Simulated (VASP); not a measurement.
# Nb (I4_1/amd) in VASP: a series of runs, part 2 of 2

VASP 6.6.1. Earlier steps stand in the parts before.

## 5. Single point, PBE

This run uses another cell than the first one, of 11.51 Å³/atom.

INCAR

```
ALGO = Normal
EDIFF = 1E-6
ENCUT = 520
GGA = PE
ISIF = 2
ISMEAR = -1
LASPH = T
LCHARG = T
LELF = T
LREAL = F
LVHAR = T
LWAVE = F
NBANDS = 20
NELM = 60
PREC = Accurate
SIGMA = 0.1
```

KPOINTS

```
k-points
0
Gamma
  15 15 15
```

POSCAR

```
Nb
1.0
   -2.1813290965      2.1813290965      1.2099516100
    2.1813290965     -2.1813290965      1.2099516100
    2.1813290965      2.1813290965     -1.2099516100
Nb
2
Direct
   -0.3750000000     -0.1250000000     -0.2500000000
    0.3750000000      0.1250000000      0.2500000000
```

Potentials or basis: VASP PAW PBE potentials, release 64 (Nb_sv).

The run is started by

```sh
> cat potpaw_PBE.64/Nb_sv/POTCAR > POTCAR
> mpirun -np 1 vasp_std > vasp.out
```

OUTCAR:

```text
EDIFF = 1E-6
   ENCUT = 520
   GGA = PE
   ISIF = 2
   ISMEAR = -1
   LASPH = T
   LREAL = F
   NELM = 60
   PREC = Accurate

 ion  position               nearest neighbor table
   1  0.625  0.875  0.750-   2 2.26   2 2.26   2 2.26   2 2.26   2 2.84   2 2.84   2 2.84   2 2.84

   2  0.375  0.125  0.250-   1 2.26   1 2.26   1 2.26   1 2.26   1 2.84   1 2.84   1 2.84   1 2.84

  LATTYP: Found a body centered tetragonal cell.
 ALAT       =     4.3626581930
 C/A-ratio  =     0.5546854952

  Lattice vectors:

 A1 = (  -2.1813290965,   2.1813290965,   1.2099516100)
 A2 = (   2.1813290965,  -2.1813290965,   1.2099516100)
 A3 = (   2.1813290965,   2.1813290965,  -1.2099516100)

Analysis of symmetry for initial positions (statically):
=====================================================================
 Subroutine PRICEL returns:
 Original cell was already a primitive cell.

 Routine SETGRP: Setting up the symmetry group for a
 body centered tetragonal supercell.

 Subroutine GETGRP returns: Found 16 space group operations
 (whereof  4 operations were pure point group operations)
 out of a pool of 16 trial point group operations.

The static configuration has the point symmetry C_2h.
 The point group associated with its full space group is D_4h.

Analysis of symmetry for dynamics (positions and initial velocities):
=====================================================================
 Subroutine PRICEL returns:
 Original cell was already a primitive cell.

 Routine SETGRP: Setting up the symmetry group for a
 body centered tetragonal supercell.

 Subroutine GETGRP returns: Found 16 space group operations
 (whereof  4 operations were pure point group operations)
 out of a pool of 16 trial point group operations.

The dynamic configuration has the point symmetry C_2h.
 The point group associated with its full space group is D_4h.

 Subroutine INISYM returns: Found 16 space group operations
 (whereof  4 operations are pure point group operations),
 and found     1 'primitive' translations

----------------------------------------------------------------------------------------

                                     Primitive cell

  volume of cell :      23.0288

  direct lattice vectors                    reciprocal lattice vectors
    -2.181329096  2.181329096  1.209951610     0.000000000  0.229218049  0.413239667
     2.181329096 -2.181329096  1.209951610     0.229218049  0.000000000  0.413239667
     2.181329096  2.181329096 -1.209951610     0.229218049  0.229218049  0.000000000

  length of vectors
     3.313665063  3.313665063  3.313665063     0.472554691  0.472554691  0.324163274

  position of ions in fractional coordinates (direct lattice)
     0.625000000  0.875000000  0.750000000
     0.375000000  0.125000000  0.250000000

  ion indices of the primitive-cell ions
   primitive index   ion index
                 1           1
                 2           2

----------------------------------------------------------------------------------------

 KPOINTS: k-points

Automatic generation of k-mesh.
 Grid dimensions read from file:
 generate k-points for:   15   15   15

 Generating k-lattice:

  Cartesian coordinates                     Fractional coordinates (reciprocal lattice)
     0.000000000  0.015281203  0.027549311     0.066666667  0.000000000  0.000000000
     0.015281203  0.000000000  0.027549311     0.000000000  0.066666667  0.000000000
     0.015281203  0.015281203  0.000000000     0.000000000  0.000000000  0.066666667

  Length of vectors
     0.031503646  0.031503646  0.021610885

  Shift w.r.t. Gamma in fractional coordinates (k-lattice)
     0.000000000  0.000000000  0.000000000

 Subroutine IBZKPT returns following result:
 ===========================================

 Found    288 irreducible k-points:

 Following reciprocal coordinates:
            Coordinates               Weight
  0.000000  0.000000  0.000000      1.000000
  0.066667  0.000000  0.000000      8.000000
  0.133333  0.000000  0.000000      8.000000
  0.200000  0.000000 -0.000000      8.000000
  0.266667  0.000000  0.000000      8.000000
  0.333333  0.000000 -0.000000      8.000000
[... 16 lines left out ...]
  0.133333  0.133333  0.000000      8.000000
  0.200000  0.133333  0.000000     16.000000
 [... further k-points ...]
   k-points           NKPTS =    288   k-points in BZ     NKDIM =    288   number of bands    NBANDS=     20
   number of dos      NEDOS =    301   number of ions     NIONS =      2
   total plane-waves  NPLWV =  21952
   dimension x,y,z NGX =    28 NGY =   28 NGZ =   28
   dimension x,y,z NGXF=    56 NGYF=   56 NGZF=   56
   ions per type =               2
   NGX,Y,Z   is equivalent  to a cutoff of  14.05, 14.05, 14.05 a.u.
   NGXF,Y,Z  is equivalent  to a cutoff of  28.10, 28.10, 28.10 a.u.
 SYSTEM =  unknown system
   PREC   = accura    normal or accurate (medium, high low for compatibility)
   ISTART =      0    job   : 0-new  1-cont  2-samecut
   ICHARG =      2    charge: 1-file 2-atom 10-const
   ISPIN  =      1    spin polarized calculation?
   LNONCOLLINEAR =      F non collinear calculations
   LSORBIT =      F    spin-orbit coupling
   LASPH  =      T    aspherical Exc in radial PAW
   ENCUT  =  520.0 eV  38.22 Ry    6.18 a.u.   6.16  6.16  6.16*2*pi/ulx,y,z
   NELM   =     60;   NELMIN=  2; NELMDL= -5     # of ELM steps
   EDIFF  = 0.1E-05   stopping-criterion for ELM
   LREAL  =      F    real-space projection
   EDIFFG = 0.1E-04   stopping-criterion for IOM
   NSW    =      0    number of steps for IOM
   IBRION =     -1    ionic relax: 0-MD 1-quasi-New 2-CG
   NFREE  =      0    steps in history (QN), initial steepest desc. (CG)
   ISIF   =      2    stress and relaxation
   ISYM   =      2    0-nonsym 1-usesym 2-fastsym
   POTIM  = 0.5000    time-step for ionic-motion
   TEBEG  =    0.0;   TEEND  =   0.0 temperature during run
   PSTRESS=    0.0 pullay stress
   NELECT =      26.0000    total number of electrons
   NUPDOWN=      -1.0000    fix difference up-down
   EMIN   =  10.00;   EMAX   =-10.00  energy-range for DOS
   EFERMI =   0.00;   METHOD = LEGACY
   ISMEAR =    -1;   SIGMA  =   0.10  broadening in eV -4-tet -1-fermi 0-gaus
   EFERMI_NEDOS =   21; number of points for ismear=-14 and -15
   IALGO  =     38    algorithm
   IMIX   =      4    mixing-type and parameters
     AMIX     =   0.40;   BMIX     =  1.00
     AMIX_MAG =   1.60;   BMIX_MAG =  1.00
  volume/ion in A,a.u.               =      11.51        77.70
  Fermi-wavevector in a.u.,A,eV,Ry     =   1.704679  3.221375 39.537562  2.905929
  Thomas-Fermi vector in A             =   2.784038
   LORBIT       =      0    0 simple, 1 ext, 2 COOP (PROOUT), +10 PAW based schemes
   GGA     = PE    functional components
   LHFCALC =     F    Hartree Fock is set to
   AEXX    =    0.0000 exact exchange contribution
   IVDW    =     0    specifies the selected vdW correction
   LEPSILON=     F    determine dielectric tensor
   LRPA    =     F    only Hartree local field effects (RPA)
 non-spin polarized calculation
  energy-cutoff  :      520.00
  volume of cell :       23.03
 maximum number of plane-waves:       638
 NGX is ok and might be reduce to    28

 number of electron      26.0000001 magnetization

 Free energy of the ion-electron system (eV)
  ---------------------------------------------------
  ext. energy  EPLUGINS =         0.00000000
  ---------------------------------------------------
  free energy    TOTEN  =       -13.09838937 eV

  energy without entropy =      -13.06513177  energy(sigma->0) =      -13.08176057

 E-fermi :  19.3636     XC(G=0): -14.9406

 val. band max:       19.3613615713   @ k =   0.2667   0.2000   0.0000
 cond. band min:      19.3641622471   @ k =  -0.2000   0.4000   0.2000
 fundamental gap:      0.0028006758
 Fermi energy:        19.3635572223

 k-point     1 :       0.0000    0.0000    0.0000
  band No.  band energies     occupation
      1     -36.6208      2.00000
      2     -34.1902      2.00000
      3     -13.8719      2.00000
      4     -13.8719      2.00000
      5      -9.7303      2.00000
      6      -9.6665      2.00000
[... 12 lines left out ...]
     19      31.2224      0.00000
     20      31.4869      0.00000
[... 507 lines left out ...]
 k-point    24 :       0.2000    0.1333    0.0000
  band No.  band energies     occupation
      1     -35.8018      2.00000
      2     -34.1212      2.00000
      3     -13.5802      2.00000
      4     -13.2813      2.00000
      5     -12.4441      2.00000
      6     -12.2219      2.00000
[... 12 lines left out ...]
     19      29.3394      0.00000
     20      34.5293      0.00000

 [... further k-points ...]

------------------------ aborting loop because EDIFF is reached ----------------------------------------

  FORCE on cell =-STRESS in cart. coord.  units (eV):
  Direction    XX          YY          ZZ          XY          YZ          ZX
  --------------------------------------------------------------------------------------
  -------------------------------------------------------------------------------------
  Total       28.3582390     28.3582390     28.3447951      0.0000000      0.0000000     -0.0000000
  in kB     1972.9653684   1972.9653684   1972.0300372      0.0000000      0.0000000     -0.0000000
  external PRESSURE =    1972.6535913 kB  Pullay stress =       0.0000000 kB

 VOLUME and BASIS-vectors are now :
 -----------------------------------------------------------------------------
  energy-cutoff  :      520.00
  volume of cell :       23.03
      direct lattice vectors                 reciprocal lattice vectors
    -2.181329096  2.181329096  1.209951610     0.000000000  0.229218049  0.413239667
     2.181329096 -2.181329096  1.209951610     0.229218049  0.000000000  0.413239667
     2.181329096  2.181329096 -1.209951610     0.229218049  0.229218049  0.000000000

 POSITION                                       TOTAL-FORCE (eV/Angst)
 -----------------------------------------------------------------------------------
      2.18133      1.09066      0.90746        -0.000000      0.000000     -0.000000
      0.00000      1.09066      0.30249         0.000000     -0.000000      0.000000
 -----------------------------------------------------------------------------------
    total drift:                                0.000000      0.000000     -0.000000

  FREE ENERGIE OF THE ION-ELECTRON SYSTEM (eV)
  ---------------------------------------------------
  free  energy   TOTEN  =       -13.0983893735 eV

  energy  without entropy=      -13.0651317720  energy(sigma->0) =      -13.08176057
```

OSZICAR:

```text
N       E                     dE             d eps       ncg     rms          rms(c)
DAV:   1     0.343481280979E+03    0.34348E+03   -0.15042E+04 11552   0.146E+03
DAV:   2     0.112737767898E+02   -0.33221E+03   -0.32380E+03 11988   0.587E+02
DAV:   3    -0.122352670614E+02   -0.23509E+02   -0.22467E+02 22176   0.119E+02
DAV:   4    -0.131243045559E+02   -0.88904E+00   -0.87899E+00 15892   0.205E+01
DAV:   5    -0.131589522075E+02   -0.34648E-01   -0.34621E-01 18112   0.380E+00    0.228E+01
DAV:   6    -0.130194962090E+02    0.13946E+00   -0.51829E-01 21320   0.731E+00    0.110E+01
DAV:   7    -0.130791528782E+02   -0.59657E-01   -0.32719E-01 22460   0.550E+00    0.165E+00
DAV:   8    -0.130983243138E+02   -0.19171E-01   -0.52587E-02 14772   0.227E+00    0.325E-01
DAV:   9    -0.130982915693E+02    0.32744E-04   -0.54291E-03 17964   0.637E-01    0.173E-01
DAV:  10    -0.130983939731E+02   -0.10240E-03   -0.59449E-04 14536   0.302E-01    0.479E-02
DAV:  11    -0.130983883867E+02    0.55864E-05   -0.42160E-05 14492   0.686E-02    0.637E-03
DAV:  12    -0.130983893735E+02   -0.98677E-06   -0.18276E-06 11804   0.159E-02
   1 F= -.13098389E+02 E0= -.13081761E+02  d E =-.332576E-01
```

stdout:

```text
POSCAR found type information on POSCAR Nb
 POSCAR found :  1 types and       2 ions
 scaLAPACK will be used
 LDA part: xc-table for (Slater+PW92), standard interpolation
 POSCAR, INCAR and KPOINTS ok, starting setup
 FFT: planning ... GRIDC
 FFT: planning ... GRID_SOFT
 FFT: planning ... GRID
 WAVECAR not read
 entering main loop
```

Run time: 1.8 min. Hardware: 1 thread of Intel Xeon Platinum 8488C (Sapphire Rapids), shared host; peak memory 0.24 GiB.

What came out:

- Free energy: -13.0984 eV
- Pressure: 197.3 GPa
- Band gap on the k mesh: zero (bands 13 and 14 overlap by 2.21 eV)

Stress tensor (GPa, compression positive):
```
197.30   0.00   0.00
  0.00 197.30   0.00
  0.00   0.00 197.20
```

Caveat: the cell stands under pressure.

The gap in the log of VASP goes by the Fermi energy; the results here count the filled bands.